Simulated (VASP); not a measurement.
# Zr3CN3 (Pm-3m) in VASP: notebook

Runs on Zr3CN3. Level: PBE. Tasks: single point, relaxation of cell and atoms.

Everything below comes from runs of VASP 6.6.1. Logs are shortened: lines on timing, memory, paths and dates and some standing lists are left out, and cuts for length are marked.

## 1. The cell of the first run

It takes space group Pm-3m (No. 221, cubic). The conventional cell has a = 4.551 Å, b = 4.551 Å, c = 4.551 Å, α = 90.00°, β = 90.00°, γ = 90.00°. Within 3.0 Å of Zr (site symmetry 4/mmm) lie 2 C at 2.28 Å and 4 N at 2.28 Å. C (site symmetry m-3m) has 6 Zr at 2.28 Å within 3.0 Å. N (site symmetry 4/mmm) has 4 Zr at 2.28 Å within 3.0 Å.

The cell was generated, and may not be a known phase.

## 2. Single point, PBE

The input, INCAR:

```
SYSTEM = Zr3CN3
PREC = Accurate
ENCUT = 600
EDIFF = 1E-6
ISMEAR = 0
SIGMA = 0.1
LREAL = .FALSE.
LASPH = .TRUE.
NELM = 120
ALGO = Normal
ISIF = 2
LWAVE = .FALSE.
LCHARG = .TRUE.
GGA = PE
LELF = .TRUE.
LVHAR = .TRUE.
NBANDS = 36
GGA_COMPAT = .FALSE.
```

The input, KPOINTS:

```
regular mesh
0
G
  4 4 4
  0 0 0
```

The input, POSCAR:

```
Zr3CN3
1.0
    4.5510305199      0.0000000000      0.0000000000
    0.0000000000      4.5510305199      0.0000000000
    0.0000000000      0.0000000000      4.5510305199
Zr C N
3 1 3
Direct
    0.5000000000      0.0000000000      0.0000000000
    0.0000000000      0.5000000000      0.0000000000
    0.0000000000      0.0000000000      0.5000000000
    0.0000000000      0.0000000000      0.0000000000
    0.0000000000      0.5000000000      0.5000000000
    0.5000000000      0.0000000000      0.5000000000
    0.5000000000      0.5000000000      0.0000000000
```

Potentials or basis: VASP PAW PBE potentials, release 64 (Zr_sv, C, N).

Started as:

```
$ cat potpaw_PBE.64/Zr_sv/POTCAR potpaw_PBE.64/C/POTCAR potpaw_PBE.64/N/POTCAR > POTCAR
$ mpirun -np 1 vasp_std > vasp.out
```

OUTCAR:

```text
SYSTEM = Zr3CN3
   PREC = Accurate
   ENCUT = 600
   EDIFF = 1E-6
   ISMEAR = 0
   LREAL = .FALSE.
   LASPH = .TRUE.
   NELM = 120
   ISIF = 2
   GGA = PE

 ion  position               nearest neighbor table
   1  0.500  0.000  0.000-   4 2.28   6 2.28   7 2.28   6 2.28   7 2.28   4 2.28   3 3.22   2 3.22
                             2 3.22   2 3.22   3 3.22   3 3.22   3 3.22   2 3.22
   2  0.000  0.500  0.000-   4 2.28   5 2.28   7 2.28   5 2.28   4 2.28   7 2.28   3 3.22   1 3.22
                             3 3.22   1 3.22   3 3.22   1 3.22   3 3.22   1 3.22
   3  0.000  0.000  0.500-   4 2.28   5 2.28   6 2.28   4 2.28   5 2.28   6 2.28   2 3.22   2 3.22
                             2 3.22   1 3.22   2 3.22   1 3.22   1 3.22   1 3.22
   4  0.000  0.000  0.000-   1 2.28   2 2.28   3 2.28   3 2.28   2 2.28   1 2.28
   5  0.000  0.500  0.500-   2 2.28   3 2.28   2 2.28   3 2.28
   6  0.500  0.000  0.500-   1 2.28   3 2.28   1 2.28   3 2.28
   7  0.500  0.500  0.000-   1 2.28   2 2.28   1 2.28   2 2.28

  LATTYP: Found a simple cubic cell.
 ALAT       =     4.5510305199

  Lattice vectors:

 A1 = (   4.5510305199,   0.0000000000,   0.0000000000)
 A2 = (   0.0000000000,   4.5510305199,   0.0000000000)
 A3 = (   0.0000000000,   0.0000000000,   4.5510305199)

Analysis of symmetry for initial positions (statically):
=====================================================================
 Subroutine PRICEL returns:
 Original cell was already a primitive cell.

 Routine SETGRP: Setting up the symmetry group for a
 simple cubic supercell.

 Subroutine GETGRP returns: Found 48 space group operations
 (whereof 48 operations were pure point group operations)
 out of a pool of 48 trial point group operations.

The static configuration has the point symmetry O_h .

Analysis of symmetry for dynamics (positions and initial velocities):
=====================================================================
 Subroutine PRICEL returns:
 Original cell was already a primitive cell.

 Routine SETGRP: Setting up the symmetry group for a
 simple cubic supercell.

 Subroutine GETGRP returns: Found 48 space group operations
 (whereof 48 operations were pure point group operations)
 out of a pool of 48 trial point group operations.

The dynamic configuration has the point symmetry O_h .

 Subroutine INISYM returns: Found 48 space group operations
 (whereof 48 operations are pure point group operations),
 and found     1 'primitive' translations

----------------------------------------------------------------------------------------

                                     Primitive cell

  volume of cell :      94.2604

  direct lattice vectors                    reciprocal lattice vectors
     4.551030520  0.000000000  0.000000000     0.219730453  0.000000000  0.000000000
     0.000000000  4.551030520  0.000000000     0.000000000  0.219730453  0.000000000
     0.000000000  0.000000000  4.551030520     0.000000000  0.000000000  0.219730453

  length of vectors
     4.551030520  4.551030520  4.551030520     0.219730453  0.219730453  0.219730453

  position of ions in fractional coordinates (direct lattice)
     0.500000000  0.000000000  0.000000000
     0.000000000  0.500000000  0.000000000
     0.000000000  0.000000000  0.500000000
     0.000000000  0.000000000  0.000000000
     0.000000000  0.500000000  0.500000000
     0.500000000  0.000000000  0.500000000
     0.500000000  0.500000000  0.000000000

  ion indices of the primitive-cell ions
   primitive index   ion index
                 1           1
                 2           2
                 3           3
                 4           4
                 5           5
                 6           6
                 7           7

----------------------------------------------------------------------------------------

 KPOINTS: regular mesh

Automatic generation of k-mesh.
 Grid dimensions read from file:
 generate k-points for:    4    4    4

 Generating k-lattice:

  Cartesian coordinates                     Fractional coordinates (reciprocal lattice)
     0.054932613  0.000000000  0.000000000     0.250000000  0.000000000  0.000000000
     0.000000000  0.054932613  0.000000000     0.000000000  0.250000000  0.000000000
     0.000000000  0.000000000  0.054932613     0.000000000  0.000000000  0.250000000

  Length of vectors
     0.054932613  0.054932613  0.054932613

  Shift w.r.t. Gamma in fractional coordinates (k-lattice)
     0.000000000  0.000000000  0.000000000

 Subroutine IBZKPT returns following result:
 ===========================================

 Found     10 irreducible k-points:

 Following reciprocal coordinates:
            Coordinates               Weight
  0.000000  0.000000  0.000000      1.000000
  0.250000  0.000000  0.000000      6.000000
  0.500000  0.000000  0.000000      3.000000
  0.250000  0.250000  0.000000     12.000000
  0.500000  0.250000  0.000000     12.000000
  0.500000  0.500000  0.000000      3.000000
  0.250000  0.250000  0.250000      8.000000
  0.500000  0.250000  0.250000     12.000000
  0.500000  0.500000  0.250000      6.000000
  0.500000  0.500000  0.500000      1.000000
   k-points           NKPTS =     10   k-points in BZ     NKDIM =     10   number of bands    NBANDS=     36
   number of dos      NEDOS =    301   number of ions     NIONS =      7
   total plane-waves  NPLWV =  46656
   dimension x,y,z NGX =    36 NGY =   36 NGZ =   36
   dimension x,y,z NGXF=    72 NGYF=   72 NGZF=   72
   ions per type =               3   1   3
   NGX,Y,Z   is equivalent  to a cutoff of  13.15, 13.15, 13.15 a.u.
   NGXF,Y,Z  is equivalent  to a cutoff of  26.30, 26.30, 26.30 a.u.
 SYSTEM =  Zr3CN3
   PREC   = accura    normal or accurate (medium, high low for compatibility)
   ISTART =      0    job   : 0-new  1-cont  2-samecut
   ICHARG =      2    charge: 1-file 2-atom 10-const
   ISPIN  =      1    spin polarized calculation?
   LNONCOLLINEAR =      F non collinear calculations
   LSORBIT =      F    spin-orbit coupling
   LASPH  =      T    aspherical Exc in radial PAW
   ENCUT  =  600.0 eV  44.10 Ry    6.64 a.u.   9.09  9.09  9.09*2*pi/ulx,y,z
   NELM   =    120;   NELMIN=  2; NELMDL= -5     # of ELM steps
   EDIFF  = 0.1E-05   stopping-criterion for ELM
   LREAL  =      F    real-space projection
   EDIFFG = 0.1E-04   stopping-criterion for IOM
   NSW    =      0    number of steps for IOM
   IBRION =     -1    ionic relax: 0-MD 1-quasi-New 2-CG
   NFREE  =      0    steps in history (QN), initial steepest desc. (CG)
   ISIF   =      2    stress and relaxation
   ISYM   =      2    0-nonsym 1-usesym 2-fastsym
   POTIM  = 0.5000    time-step for ionic-motion
   TEBEG  =    0.0;   TEEND  =   0.0 temperature during run
   PSTRESS=    0.0 pullay stress
   NELECT =      55.0000    total number of electrons
   NUPDOWN=      -1.0000    fix difference up-down
   EMIN   =  10.00;   EMAX   =-10.00  energy-range for DOS
   EFERMI =   0.00;   METHOD = LEGACY
   ISMEAR =     0;   SIGMA  =   0.10  broadening in eV -4-tet -1-fermi 0-gaus
   EFERMI_NEDOS =   21; number of points for ismear=-14 and -15
   IALGO  =     38    algorithm
   IMIX   =      4    mixing-type and parameters
     AMIX     =   0.40;   BMIX     =  1.00
     AMIX_MAG =   1.60;   BMIX_MAG =  1.00
  volume/ion in A,a.u.               =      13.47        90.87
  Fermi-wavevector in a.u.,A,eV,Ry     =   1.368000  2.585144 25.462255  1.871423
  Thomas-Fermi vector in A             =   2.494003
   LORBIT       =      0    0 simple, 1 ext, 2 COOP (PROOUT), +10 PAW based schemes
   GGA     = PE    functional components
   LHFCALC =     F    Hartree Fock is set to
   AEXX    =    0.0000 exact exchange contribution
   IVDW    =     0    specifies the selected vdW correction
   LEPSILON=     F    determine dielectric tensor
   LRPA    =     F    only Hartree local field effects (RPA)
 non-spin polarized calculation
 Gauss-broadening in eV      SIGMA  =   0.10
  energy-cutoff  :      600.00
  volume of cell :       94.26
 maximum number of plane-waves:      3178
   NGX = 19   NGY = 19   NGZ = 19

 number of electron      55.0000004 magnetization

 Free energy of the ion-electron system (eV)
  ---------------------------------------------------
  ext. energy  EPLUGINS =         0.00000000
  ---------------------------------------------------
  free energy    TOTEN  =       -66.18718116 eV

  energy without entropy =      -66.16236413  energy(sigma->0) =      -66.17477265

 E-fermi :   7.0450     XC(G=0): -11.3773

 val. band max:        7.0225084103   @ k =   0.5000   0.2500   0.2500
 cond. band min:       7.0550218427   @ k =   0.0000   0.0000   0.0000
 fundamental gap:      0.0325134324
 Fermi energy:         7.0450011341

 k-point     1 :       0.0000    0.0000    0.0000
  band No.  band energies     occupation
      1     -40.7119      2.00000
      2     -40.5622      2.00000
      3     -40.5622      2.00000
      4     -19.1329      2.00000
      5     -19.1329      2.00000
      6     -19.1329      2.00000
[... 28 lines left out ...]
     35      11.0689      0.00000
     36      11.0689      0.00000

 k-point     2 :       0.2500    0.0000    0.0000
  band No.  band energies     occupation
      1     -40.6928      2.00000
      2     -40.5813      2.00000
      3     -40.5619      2.00000
      4     -19.0804      2.00000
      5     -19.0804      2.00000
      6     -19.0578      2.00000
[... 28 lines left out ...]
     35      11.2877      0.00000
     36      12.8383      0.00000

 k-point     3 :       0.5000    0.0000    0.0000
  band No.  band energies     occupation
      1     -40.6618      2.00000
      2     -40.6122      2.00000
      3     -40.5616      2.00000
      4     -19.0115      2.00000
      5     -19.0115      2.00000
      6     -18.8496      2.00000
[... 28 lines left out ...]
     35      11.6500      0.00000
     36      12.2326      0.00000
[... 196 lines left out ...]
 k-point     9 :       0.5000    0.5000    0.2500
  band No.  band energies     occupation
      1     -40.6111      2.00000
      2     -40.6111      2.00000
      3     -40.6110      2.00000
      4     -19.4002      2.00000
      5     -19.1282      2.00000
      6     -19.0141      2.00000
[... 28 lines left out ...]
     35      12.4298      0.00000
     36      12.4306      0.00000

 k-point    10 :       0.5000    0.5000    0.5000
  band No.  band energies     occupation
      1     -40.6107      2.00000
      2     -40.6107      2.00000
      3     -40.6107      2.00000
      4     -19.5274      2.00000
      5     -19.1267      2.00000
      6     -19.1267      2.00000
[... 28 lines left out ...]
     35      12.6710      0.00000
     36      12.7327      0.00000

------------------------ aborting loop because EDIFF is reached ----------------------------------------

  FORCE on cell =-STRESS in cart. coord.  units (eV):
  Direction    XX          YY          ZZ          XY          YZ          ZX
  --------------------------------------------------------------------------------------
  -------------------------------------------------------------------------------------
  Total       -0.0380500     -0.0380500     -0.0380500     -0.0000000      0.0000000     -0.0000000
  in kB       -0.6467490     -0.6467490     -0.6467490     -0.0000000      0.0000000     -0.0000000
  external PRESSURE =      -0.6467490 kB  Pullay stress =       0.0000000 kB

 VOLUME and BASIS-vectors are now :
 -----------------------------------------------------------------------------
  energy-cutoff  :      600.00
  volume of cell :       94.26
      direct lattice vectors                 reciprocal lattice vectors
     4.551030520  0.000000000  0.000000000     0.219730453  0.000000000  0.000000000
     0.000000000  4.551030520  0.000000000     0.000000000  0.219730453  0.000000000
     0.000000000  0.000000000  4.551030520     0.000000000  0.000000000  0.219730453

 POSITION                                       TOTAL-FORCE (eV/Angst)
 -----------------------------------------------------------------------------------
      2.27552      0.00000      0.00000         0.000000      0.000000      0.000000
      0.00000      2.27552      0.00000         0.000000      0.000000      0.000000
      0.00000      0.00000      2.27552         0.000000      0.000000      0.000000
      0.00000      0.00000      0.00000         0.000000      0.000000      0.000000
      0.00000      2.27552      2.27552         0.000000      0.000000      0.000000
      2.27552      0.00000      2.27552         0.000000      0.000000      0.000000
      2.27552      2.27552      0.00000         0.000000      0.000000      0.000000
 -----------------------------------------------------------------------------------
    total drift:                                0.000000     -0.000000     -0.000000

  FREE ENERGIE OF THE ION-ELECTRON SYSTEM (eV)
  ---------------------------------------------------
  free  energy   TOTEN  =       -66.1871811623 eV

  energy  without entropy=      -66.1623641331  energy(sigma->0) =      -66.17477265
```

It took 58 s on 1 thread of Intel Xeon (Emerald Rapids), shared host; peak memory 0.21 GiB.

What came out:

- Free energy: -66.1872 eV
- Pressure: -0.1 GPa
- Band gap on the k mesh: zero (an odd number of electrons rules out a gap without spin polarisation)

Caveat: an odd number of electrons without spin polarisation forces a metal; a magnetic or distorted state may lie lower.

## 3. Relaxation of cell and atoms, PBE

This run uses another cell than the first one, of 14.15 Å³/atom.

The input, INCAR:

```
SYSTEM = Zr3CN3
PREC = Accurate
ENCUT = 600
EDIFF = 1E-7
ISMEAR = 0
SIGMA = 0.1
LREAL = .FALSE.
LASPH = .TRUE.
NELM = 120
ALGO = Normal
ISIF = 3
LWAVE = .FALSE.
LCHARG = .FALSE.
GGA = PE
IBRION = 2
NSW = 90
EDIFFG = -0.04
GGA_COMPAT = .FALSE.
NELMIN = 4
```

KPOINTS is that of step 2.

Changes to POSCAR since step 2:

```diff
@@ -2,5 +2,5 @@
 1.0
-    4.5510305199      0.0000000000      0.0000000000
-    0.0000000000      4.5510305199      0.0000000000
-    0.0000000000      0.0000000000      4.5510305199
+    4.6265626300      0.0000000000      0.0000000000
+    0.0000000000      4.6265626300      0.0000000000
+    0.0000000000      0.0000000000      4.6265626300
 Zr C N
```

Potentials or basis: VASP PAW PBE potentials, release 64 (Zr_sv, C, N).

Started as:

```
$ cat potpaw_PBE.64/Zr_sv/POTCAR potpaw_PBE.64/C/POTCAR potpaw_PBE.64/N/POTCAR > POTCAR
$ mpirun -np 1 vasp_std > vasp.out
```

Run time: 3.6 min. Hardware: 1 thread of Intel Xeon (Emerald Rapids), shared host; peak memory 0.27 GiB.

Results (log left out):

* Free energy: -66.1938 eV
* Relaxed volume: 13.47 Å³/atom
* Relaxed cell: a = 4.552 Å, b = 4.552 Å, c = 4.552 Å, α = 90.00°, β = 90.00°, γ = 90.00°
* Space group after relaxing (to 0.1 Å): Pm-3m (No. 221)
* Energy gained by relaxing: 20.9 meV/atom
* Ionic steps: 3
* Pressure after relaxing: -0.2 GPa
* Band gap on the k mesh: zero (an odd number of electrons rules out a gap without spin polarisation)

The path:
```tsv
step	energy change (eV)	largest force (eV/Å)	pressure (GPa)	volume (Å³)
1	0.0000	0.0000	-9.34	99.03
2	0.1877	0.0000	17.37	87.68
3	-0.1461	0.0000	-0.20	94.32
```

Final structure:
```yaml
crystal:
  lattice:
    - [4.55193, 0.00000, 0.00000]
    - [0.00000, 4.55193, 0.00000]
    - [0.00000, 0.00000, 4.55193]
  atoms:
    - { symbol: Zr, position: [0.50000, 0.00000, 0.00000] }
    - { symbol: Zr, position: [0.00000, 0.50000, 0.00000] }
    - { symbol: Zr, position: [0.00000, 0.00000, 0.50000] }
    - { symbol: C, position: [0.00000, 0.00000, 0.00000] }
    - { symbol: N, position: [0.00000, 0.50000, 0.50000] }
    - { symbol: N, position: [0.50000, 0.00000, 0.50000] }
    - { symbol: N, position: [0.50000, 0.50000, 0.00000] }
```

Levels at points of the mesh, in eV from the Fermi level:
```
           k point  band 23  band 24  band 25  band 26  band 27  band 28  band 29  band 30  band 31  band 32
(0.00, 0.00, 0.00)    -0.50    -0.50    -0.50     0.01     0.01     0.01     0.57     0.57     0.57     3.42
(0.50, 0.00, 0.00)    -1.58    -0.76    -0.60    -0.60    -0.27    -0.27    -0.23     2.62     3.46     3.46
(0.50, 0.50, 0.00)    -2.74    -2.08    -1.92    -1.59    -1.59     0.58     3.77     3.78     3.78     4.44
(0.50, 0.50, 0.50)    -3.39    -2.76    -2.76    -2.76     0.03     0.03     5.07     5.07     5.07     5.56
```

Caveat: an odd number of electrons without spin polarisation forces a metal; a magnetic or distorted state may lie lower.

The gap in the log of VASP goes by the Fermi energy; the results here count the filled bands.